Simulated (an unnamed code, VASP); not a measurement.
This is a calculation of TiSi2 for VASP 6.6.1.

File INCAR:

```
SYSTEM = TiSi2
PREC = Accurate ; ENCUT = 520
EDIFF = 1E-7 ; ISMEAR = -1
SIGMA = 0.05 ; LREAL = .FALSE.
LASPH = .TRUE. ; NELM = 100
ALGO = Normal ; ISIF = 2
LWAVE = .FALSE. ; LCHARG = .FALSE.
GGA = PE ; NBANDS = 17
```

Contents of KPOINTS:

```
Automatic mesh
0
G
  12 12 12
  0 0 0
```

Contents of POSCAR:

```
TiSi2
1.0
   -1.4728720000      1.7121300000      4.2120830000
    1.4728720000     -1.7121300000      4.2120830000
    1.4728720000      1.7121300000     -4.2120830000
Ti Si
1 2
Direct
    0.0000000000      0.0000000000      0.0000000000
    0.6700780000      0.6700780000      0.0000000000
    0.3299220000      0.3299220000      0.0000000000
```

Potentials or basis: VASP PAW PBE potentials, release 64 (Ti_sv, Si).

Launch:

```sh
$ cat potpaw_PBE.64/Ti_sv/POTCAR potpaw_PBE.64/Si/POTCAR > POTCAR
$ mpirun -np 1 vasp_std > vasp.out
```

**Question.** Translate it to the unnamed code. Potentials there: all-electron LAPW, scalar-relativistic.

**Answer.** As run (the cutoff follows the program's own potentials):

File input.yaml:

```yaml
crystal:
  lattice:
    - [-1.472872, 1.71213, 4.212083]
    - [1.472872, -1.71213, 4.212083]
    - [1.472872, 1.71213, -4.212083]
  atoms:
    - { symbol: Ti, position: [0.0, 0.0, 0.0] }
    - { symbol: Si, position: [0.670078, 0.670078, 0.0] }
    - { symbol: Si, position: [0.329922, 0.329922, 0.0] }
kpoints:
  mp_grid: { grid: [12, 12, 12] }
scf:
  occupations: { method: fermi_dirac, width: 0.05 }
hamiltonian:
  xc: pbe
  pseudopotentials: { kind: all_electron, lapw: { basis_error: 0.001 } }
output:
  forces: true
  stress: true
  eigenvalues: true
  populations: true
```

Potentials or basis: all-electron LAPW, scalar-relativistic.

The run is started by

```bash
$ dft run input.yaml --threads 2 --pin off --max-ram 6144MiB --backend cpu --events-out ev --progress --plain --runs-dir out
```

Both were run:

|  | VASP | unnamed code | unnamed code less VASP |
| --- | --- | --- | --- |
| gap on the k mesh at the Fermi level (eV) | none | none | - |
| pressure (GPa) | 0.2 | 0.3 | +0.04 |
| traceless stress, the component that is largest in VASP (GPa) | 0.60 | 0.60 | 0.000 |
| rms of the force components (eV/Å) | 0.006 | 0.007 | +0.0009 |

Atom by atom the forces differ by 0.001 eV/Å (rms over components). A gap of «none» marks a metal or a gap that the smearing closes. The unnamed code ran all-electron here, and VASP with PAW potentials.

How long it took:

- unnamed code: 36 s of wall time on 2 threads of an Arm Neoverse V1, started by `dft run input.yaml --threads 2 --pin off --max-ram 6144MiB --backend cpu --events-out ev --progress --plain --runs-dir out`.

Each run was timed once on a shared host, so it is rough. A time includes anything else that the run computed. The unnamed code was a development build. These times show the scale of the cost.
